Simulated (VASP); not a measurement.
Runs of VASP 6.6.1 on BN. The structure is that of space group P6_3/mmc (No. 194), or close to it. The cells are those of the table. 

```tsv
task	cell	gap on the mesh (eV)	pressure (GPa)
single point	a = 2.497, b = 2.497, c = 6.121 Å, angles 90.0, 90.0, 120.0°, 4 atoms	4.01	2.1
relaxation of cell and atoms	relaxed to 6 GPa from a = 2.493, b = 2.493, c = 5.928 Å, angles 90.0, 90.0, 120.0°, 4 atoms	3.99	6.0
relaxation of cell and atoms	relaxed to 1 GPa from a = 2.501, b = 2.501, c = 6.414 Å, angles 90.0, 90.0, 120.0°, 4 atoms	4.02	1.0
single point	a = 2.493, b = 2.493, c = 5.928 Å, angles 90.0, 90.0, 120.0°, 4 atoms	3.99	4.1
single point	a = 2.498, b = 2.498, c = 6.248 Å, angles 90.0, 90.0, 120.0°, 4 atoms	(b)	(a)
```

Alike in all rows: level PBEsol+D3(BJ); potentials or basis VASP PAW PBE potentials, release 64 (B, N); no spin polarisation; k mesh 12 × 12 × 4; cutoff (eV) 600; smearing gaussian 0.01 eV.

Task: Fill in the values left out.

Result: (a) 1.1; (b) 4.04.

Caveats: the PAW data sets were made with another functional, which shifts forces and pressure a little; the cell is relaxed towards a set pressure, so the run minimises the enthalpy, not the energy (at least some runs); the cell stands under pressure (at least some runs).

A k mesh can miss the band edges.

Wall-clock times with 4 atoms in the input: PBEsol+D3(BJ) single point (3 runs), 28 to 40 s each; PBEsol+D3(BJ) cell relaxation (2 runs), 1.8 to 2.7 min each. They ran on one MPI rank of Intel Xeon (Emerald Rapids) or Intel Xeon 8481C. Launch command: `mpirun -np 1 vasp_std > vasp.out`. This isn't a like-for-like benchmark. The hosts were shared with other jobs.
